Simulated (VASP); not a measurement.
# SnSe2 (Fm-3m) in VASP: settings compared, part 2 of 2

VASP 6.6.1.

**3. Single point, PBE**

Input file INCAR:

```
SYSTEM = SnSe2
  PREC = Accurate
  ENCUT = 500
  EDIFF = 1E-6
  ISMEAR = -1
  SIGMA = 0.02
  LREAL = .FALSE.
  LASPH = .TRUE.
  NELM = 120
  ALGO = Normal
  ISIF = 2
  LWAVE = .FALSE.
  LCHARG = .TRUE.
  GGA = PE
  LELF = .TRUE.
  LVHAR = .TRUE.
  NBANDS = 20
  GGA_COMPAT = .FALSE.
```

Input file KPOINTS:

```
regular mesh
0
G
  6 6 6
  0 0 0
```

Input file POSCAR:

```
SnSe2
1.0
    0.0000000000      3.4068553633      3.4068553633
    3.4068553633      0.0000000000      3.4068553633
    3.4068553633      3.4068553633      0.0000000000
Sn Se
1 2
Direct
    0.0000000000      0.0000000000      0.0000000000
    0.2500000000      0.2500000000      0.2500000000
    0.7500000000      0.7500000000      0.7500000000
```

Potentials or basis: VASP PAW PBE potentials, release 64 (Sn_d, Se).

The run is started by

```bash
$ cat potpaw_PBE.64/Sn_d/POTCAR potpaw_PBE.64/Se/POTCAR > POTCAR
$ mpirun -np 1 vasp_std > vasp.out
```

OUTCAR:

```text
SYSTEM = SnSe2
   PREC = Accurate
   ENCUT = 500
   EDIFF = 1E-6
   ISMEAR = -1
   LREAL = .FALSE.
   LASPH = .TRUE.
   NELM = 120
   ISIF = 2
   GGA = PE

 ion  position               nearest neighbor table
   1  0.000  0.000  0.000-   3 2.95   3 2.95   3 2.95   2 2.95   3 2.95   2 2.95   2 2.95   2 2.95

   2  0.250  0.250  0.250-   1 2.95   1 2.95   1 2.95   1 2.95
   3  0.750  0.750  0.750-   1 2.95   1 2.95   1 2.95   1 2.95

  LATTYP: Found a face centered cubic cell.
 ALAT       =     6.8137107266

  Lattice vectors:

 A1 = (   0.0000000000,   3.4068553633,   3.4068553633)
 A2 = (   3.4068553633,   0.0000000000,   3.4068553633)
 A3 = (   3.4068553633,   3.4068553633,   0.0000000000)

Analysis of symmetry for initial positions (statically):
=====================================================================
 Subroutine PRICEL returns:
 Original cell was already a primitive cell.

 Routine SETGRP: Setting up the symmetry group for a
 face centered cubic supercell.

 Subroutine GETGRP returns: Found 48 space group operations
 (whereof 48 operations were pure point group operations)
 out of a pool of 48 trial point group operations.

The static configuration has the point symmetry O_h .

Analysis of symmetry for dynamics (positions and initial velocities):
=====================================================================
 Subroutine PRICEL returns:
 Original cell was already a primitive cell.

 Routine SETGRP: Setting up the symmetry group for a
 face centered cubic supercell.

 Subroutine GETGRP returns: Found 48 space group operations
 (whereof 48 operations were pure point group operations)
 out of a pool of 48 trial point group operations.

The dynamic configuration has the point symmetry O_h .
[... 102 lines left out ...]
   PSTRESS=    0.0 pullay stress
   NELECT =      26.0000    total number of electrons
   NUPDOWN=      -1.0000    fix difference up-down
   EMIN   =  10.00;   EMAX   =-10.00  energy-range for DOS
   EFERMI =   0.00;   METHOD = LEGACY
   ISMEAR =    -1;   SIGMA  =   0.02  broadening in eV -4-tet -1-fermi 0-gaus
   EFERMI_NEDOS =   21; number of points for ismear=-14 and -15
   IALGO  =     38    algorithm
   IMIX   =      4    mixing-type and parameters
     AMIX     =   0.40;   BMIX     =  1.00
     AMIX_MAG =   1.60;   BMIX_MAG =  1.00
  volume/ion in A,a.u.               =      26.36       177.90
  Fermi-wavevector in a.u.,A,eV,Ry     =   1.129888  2.135180 17.369851  1.276648
  Thomas-Fermi vector in A             =   2.266583
   LORBIT       =      0    0 simple, 1 ext, 2 COOP (PROOUT), +10 PAW based schemes
   GGA     = PE    functional components
   LHFCALC =     F    Hartree Fock is set to
   AEXX    =    0.0000 exact exchange contribution
   IVDW    =     0    specifies the selected vdW correction
   LEPSILON=     F    determine dielectric tensor
   LRPA    =     F    only Hartree local field effects (RPA)
 non-spin polarized calculation
  energy-cutoff  :      500.00
  volume of cell :       79.08
 maximum number of plane-waves:      2044
   NGX = 17   NGY = 17   NGZ = 17

 number of electron      26.0000002 magnetization

 Free energy of the ion-electron system (eV)
  ---------------------------------------------------
  ext. energy  EPLUGINS =         0.00000000
  ---------------------------------------------------
  free energy    TOTEN  =       -10.54737543 eV

  energy without entropy =      -10.53795770  energy(sigma->0) =      -10.54266656

 E-fermi :   4.5632     XC(G=0):  -9.4671

 val. band max:        4.5473636437   @ k =  -0.3333   0.3333   0.1667
 cond. band min:       4.5724900213   @ k =  -0.3333   0.3333   0.0000
 fundamental gap:      0.0251263776
 Fermi energy:         4.5631922330

 k-point     1 :       0.0000    0.0000    0.0000
  band No.  band energies     occupation
      1     -16.8663      2.00000
      2     -16.8663      2.00000
      3     -16.8663      2.00000
      4     -16.8503      2.00000
      5     -16.8503      2.00000
      6      -9.5101      2.00000
[... 357 lines left out ...]
     19      13.2312      0.00000
     20      13.2769      0.00000

------------------------ aborting loop because EDIFF is reached ----------------------------------------

  FORCE on cell =-STRESS in cart. coord.  units (eV):
  Direction    XX          YY          ZZ          XY          YZ          ZX
  --------------------------------------------------------------------------------------
  -------------------------------------------------------------------------------------
  Total        0.7874844      0.7874844      0.7874844      0.0000000     -0.0000000      0.0000000
  in kB       15.9537023     15.9537023     15.9537023      0.0000000     -0.0000000      0.0000000
  external PRESSURE =      15.9537023 kB  Pullay stress =       0.0000000 kB

 VOLUME and BASIS-vectors are now :
 -----------------------------------------------------------------------------
  energy-cutoff  :      500.00
  volume of cell :       79.08
      direct lattice vectors                 reciprocal lattice vectors
     0.000000000  3.406855363  3.406855363    -0.146762908  0.146762908  0.146762908
     3.406855363  0.000000000  3.406855363     0.146762908 -0.146762908  0.146762908
     3.406855363  3.406855363  0.000000000     0.146762908  0.146762908 -0.146762908

 POSITION                                       TOTAL-FORCE (eV/Angst)
 -----------------------------------------------------------------------------------
      0.00000      0.00000      0.00000        -0.000000      0.000000     -0.000000
      1.70343      1.70343      1.70343        -0.000000      0.000000      0.000000
      5.11028      5.11028      5.11028         0.000000     -0.000000     -0.000000
 -----------------------------------------------------------------------------------
    total drift:                               -0.000000      0.000000      0.000000

  FREE ENERGIE OF THE ION-ELECTRON SYSTEM (eV)
  ---------------------------------------------------
  free  energy   TOTEN  =       -10.5473754287 eV

  energy  without entropy=      -10.5379576964  energy(sigma->0) =      -10.54266656
```

stdout:

```text
POSCAR found type information on POSCAR SnSe
 POSCAR found :  2 types and       3 ions
 scaLAPACK will be used
 LDA part: xc-table for (Slater+PW92), standard interpolation
 POSCAR, INCAR and KPOINTS ok, starting setup
 FFT: planning ... GRIDC
 FFT: planning ... GRID_SOFT
 FFT: planning ... GRID
 WAVECAR not read
 entering main loop
```

Run time: 30 s. Hardware: 1 thread of Intel Xeon 8481C, shared host; peak memory 0.21 GiB.

Results:

```
Free energy            : -10.5474 eV
Pressure               : 1.6 GPa
Band gap on the k mesh : zero (bands 13 and 14 overlap by 1.76 eV)
```

Caveat: the structure was generated, so it needn't be the stable form of SnSe2; spin-orbit coupling is left out, which moves the levels of the heavy elements.

The gap in the log of VASP goes by the Fermi energy; the results here count the filled bands.